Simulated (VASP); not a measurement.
TiCo: single point with PBEsol

TiCo:

```
Ti Co
1.0
     2.93835    0.00000    0.00000
     0.00000    2.93835    0.00000
     0.00000    0.00000    2.93835
Ti Co
1 1
Direct
  0.00000 0.00000 0.00000
  0.50000 0.50000 0.50000
```

```json
{
  "Program": "VASP 6.6.1",
  "Task": "single point",
  "Functional": "PBEsol",
  "Potentials or basis": "VASP PAW PBE potentials, release 64 (Ti_sv, Co)",
  "Cutoff": "600 eV",
  "k mesh": "6 × 6 × 6",
  "Occupations": "gaussian, width 0.1 eV",
  "Spin": "collinear spin, ferromagnetic start",
  "Starting moments": "[0.0, 0.75] μB",
  "Dipole correction": "no",
  "Further INCAR settings": "ALGO = Normal; EDIFF = 1e-06; NBANDS = 22"
}
```

```
Pressure                                              : -1.2 GPa
Net moment                                            : 0.17 μB per cell
Site moments                                          : Ti -0.04; Co +0.23 μB
Valence electrons inside the program's atomic spheres : Ti 10.35; Co 8.39
```

Levels at points of the mesh, in eV from the Fermi level:
Spin up:
| k point | band 8 | band 9 | band 10 | band 11 | band 12 | band 13 |
| --- | --- | --- | --- | --- | --- | --- |
| (0.00, 0.00, 0.00) | -1.55 | -1.55 | -1.55 | 0.80 | 0.80 | 2.94 |
| (0.50, 0.00, 0.00) | -1.63 | -1.63 | -1.11 | -0.80 | 0.07 | 0.72 |
| (0.50, 0.50, 0.00) | -2.54 | -0.75 | -0.22 | 0.80 | 0.80 | 1.33 |
| (0.50, 0.50, 0.50) | -2.17 | -2.17 | -2.17 | -0.71 | -0.71 | 3.39 |
Spin down:
```
           k point  band 8  band 9  band 10  band 11  band 12  band 13
(0.00, 0.00, 0.00)   -1.41   -1.41    -1.41     0.92     0.92     2.94
(0.50, 0.00, 0.00)   -1.47   -1.47    -0.94    -0.86     0.34     0.70
(0.50, 0.50, 0.00)   -2.44   -0.41     0.02     0.78     0.78     1.35
(0.50, 0.50, 0.50)   -2.19   -2.19    -2.19    -0.37    -0.37     3.34
```

Wall time 25 s on 1 thread of Intel Xeon 8481C, on a shared host, peak memory 0.16 GiB.

Caveat: the PAW data sets were made with another functional, which shifts forces and pressure a little.
